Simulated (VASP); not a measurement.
K3SF, 5 atoms in the cell. It takes space group Pm-3m (No. 221, cubic). Conventional cell: a = 5.811 Å, b = 5.811 Å, c = 5.811 Å, α = 90.00°, β = 90.00°, γ = 90.00°. F (site symmetry m-3m) has 12 K at 4.11 Å and 8 S at 5.03 Å within 5.4 Å. Within 3.8 Å of S (site symmetry m-3m) lie 6 K at 2.91 Å. Within 3.8 Å of K (site symmetry 4/mmm) lie 2 S at 2.91 Å. 

| Item | Value |
| --- | --- |
| Program | VASP 6.6.1 |
| Task | single point |
| Functional | r2SCAN |
| Potentials or basis | VASP PAW PBE potentials, release 64 (F, S, K_sv) |
| Cutoff | 520 eV |
| k mesh | 4 × 4 × 4 |
| Occupations | gaussian, width 0.01 eV |
| Spin | no spin polarisation |
| Dipole correction | no |
| Further INCAR settings | ALGO = Normal; EDIFF = 1e-06; NBANDS = 28 |

Potentials or basis: VASP PAW PBE potentials, release 64 (F, S, K_sv).

Command:

```sh
$ cat potpaw_PBE.64/F/POTCAR potpaw_PBE.64/S/POTCAR potpaw_PBE.64/K_sv/POTCAR > POTCAR
$ cp INCAR.step1 INCAR
$ mpirun -np 1 vasp_std > vasp.out
$ cp INCAR.step2 INCAR
$ mpirun -np 1 vasp_std > vasp.out
```

Hardware: 1 thread of Intel Xeon 8481C, on a shared host.

Task: How long does it take, and how much memory?

Result: It took 3.9 min on 1 thread of Intel Xeon 8481C, on a shared host, peak memory 0.39 GiB. Counts: k points 10.
